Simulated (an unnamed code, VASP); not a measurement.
One calculation of InP, two programs

```
In P
1.0
     0.00000    3.04039    2.93050
     3.04039    0.00000    2.93050
     3.04039    3.04039    0.00000
In P
1 1
Direct
  0.00000 0.00000 0.00000
  0.75000 0.75000 0.75000
```

Change from the starting cell: strain +0.0375 x Voigt [1, 1, 0, 0, 0, 0], atoms carried along.

Alike in both runs: task single point; functional r2SCAN; k mesh 8 × 8 × 8; occupations gaussian, width 0.05 eV; no spin polarisation.

|  | VASP | unnamed code |
| --- | --- | --- |
| version | VASP 6.6.1 | unnamed code |
| potentials or method | VASP PAW PBE potentials, release 64 (In_d, P) | scalar-relativistic, plane waves, PAW |
| plane-wave cutoff (eV) | 520 | 500 |
| valence electrons in the cell | 18 | 18 |

|  | VASP | unnamed code | unnamed code less VASP |
| --- | --- | --- | --- |
| gap on the k mesh at the Fermi level (eV) | 0.62 | 0.62 | -0.002 |
| least direct gap on the mesh (eV) | 0.62 | 0.62 | -0.002 |
| pressure (GPa) | -3.2 | -3.1 | +0.08 |
| traceless stress, the component that is largest in VASP (GPa) | 1.05 | 1.05 | -0.008 |

VASP's potentials were made for PBE, not for r2SCAN. The functional is the same, so the differences come from potentials, cutoffs and numerics.

Cost of the runs:

- unnamed code: 16 s of wall time on 1 thread of an Arm Neoverse V1, started by `dft run input.yaml --threads 1 --pin off --max-ram 2560MiB --backend cpu --events-out ev --progress --plain --runs-dir out`.

Each run was timed once on a host shared with other jobs, which can slow it. A run may also have computed things that aren't shown. The unnamed code was a development build. These times show the scale of the cost.
